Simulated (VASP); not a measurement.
Here is a VASP 6.6.1 calculation.

Contents of INCAR:

```
PREC = Accurate ; ENCUT = 600
EDIFF = 1E-6 ; ISMEAR = -1
SIGMA = 0.05 ; LREAL = False
LASPH = True ; NELM = 150
ALGO = Normal ; ISIF = 3
LWAVE = False ; LCHARG = False
ISPIN = 2 ; MAGMOM = 2 1
LORBIT = 11 ; LMAXMIX = 4
GGA = PS ; IVDW = 13
IBRION = 2 ; NSW = 60
EDIFFG = -0.01
```

Contents of KPOINTS:

```
Automatic mesh
0
Gamma
  9 9 9
```

File POSCAR:

```
TiCo
1.0
    2.9861109900      0.0000000000      0.0000000000
    0.0000000000      2.9861109900      0.0000000000
    0.0000000000      0.0000000000      2.9861109900
Co Ti
1 1
Direct
    0.5000000000      0.5000000000      0.5000000000
    0.0000000000      0.0000000000      0.0000000000
```

Potentials or basis: VASP PAW PBE potentials, release 64 (Co, Ti_sv).

The run is started by

```bash
$ cat potpaw_PBE.64/Co/POTCAR potpaw_PBE.64/Ti_sv/POTCAR > POTCAR
$ mpirun -np 1 vasp_std > vasp.out
```

(1) What does it give for the net moment?

(2) What does it give for the relaxed cell?

## Answers

(1) 0.55 μB per cell.

(2) a = 2.924 Å, b = 2.924 Å, c = 2.924 Å, α = 90.00°, β = 90.00°, γ = 90.00°.

The PBEsol+D4 cell relaxation behind this (2 atoms in its input) took 40 s of wall time on one MPI rank of Intel Xeon 6975P-C (Granite Rapids). The host was shared, so the time is rough.
